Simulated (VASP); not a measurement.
Here is a VASP 6.6.1 calculation.

The input POSCAR:

```
CdHgS2
1.0
    2.0893007418      1.2062583457      6.8025831730
   -2.0893007418      1.2062583457      6.8025831730
    0.0000000000     -2.4125166913      6.8025831731
Cd Hg S
1 1 2
Direct
    1.0006510924      0.0006510924      0.0006510924
    0.4996895815      0.4996895815      0.4996895815
    0.3739237544      0.3739237544      0.3739237544
    0.8757355717      0.8757355717      0.8757355717
```

INCAR.step1

```
ALGO     = Normal         # electronic algorithm
EDIFF    = 1E-4           # SCF threshold, eV
ENCUT    = 520            # plane-wave cutoff, eV
GGA      = PE             # functional
ISMEAR   = 0              # smearing method
LASPH    = T              # aspherical terms in the spheres
LCHARG   = F              # write CHGCAR
LREAL    = F              # projectors in reciprocal space
LWAVE    = T              # write WAVECAR
NBANDS   = 26             # bands
NELM     = 100            # most SCF steps
PREC     = Accurate       # precision mode
SIGMA    = 0.01           # smearing width, eV
```

INCAR.step2

```
ALGO     = Normal         # electronic algorithm
EDIFF    = 1E-7           # SCF threshold, eV
ENCUT    = 520            # plane-wave cutoff, eV
ISIF     = 2              # what is computed and relaxed
ISMEAR   = 0              # smearing method
ISTART   = 1            
LASPH    = T              # aspherical terms in the spheres
LCHARG   = F              # write CHGCAR
LMIXTAU  = T            
LREAL    = F              # projectors in reciprocal space
LWAVE    = F              # write WAVECAR
METAGGA  = R2SCAN         # meta-GGA
NBANDS   = 26             # bands
NELM     = 100            # most SCF steps
PREC     = Accurate       # precision mode
SIGMA    = 0.01           # smearing width, eV
```

Contents of KPOINTS:

```
k-points
0
Gamma
  6 6 6
```

Potentials or basis: VASP PAW PBE potentials, release 64 (Cd, Hg, S).

The run is started by

```bash
$ cat potpaw_PBE.64/Cd/POTCAR potpaw_PBE.64/Hg/POTCAR potpaw_PBE.64/S/POTCAR > POTCAR
$ cp INCAR.step1 INCAR
$ mpirun -np 1 vasp_std > vasp.out
$ cp INCAR.step2 INCAR
$ mpirun -np 1 vasp_std > vasp.out
```

Question: Predict the band gap on the k mesh.

Answer: 0.50 eV.

Question: Predict the pressure.

Answer: 0.3 GPa.

Question: Estimate the largest force.

Answer: 0.004 eV/Å.

Forces in eV/Å, atoms in the order of the input:
```
Cd   0.000  0.000  0.002
Hg   0.000  0.000 -0.001
S    0.000  0.000  0.003
S    0.000  0.000 -0.004
```

Caveat: the PAW data sets were made with another functional, which shifts forces and pressure a little; spin-orbit coupling is left out, which moves the levels of the heavy elements.

The r2SCAN single point behind this (4 atoms in its input) took 21 min on one MPI rank of AMD EPYC 7R43 (Zen 3). The host was shared with other jobs.
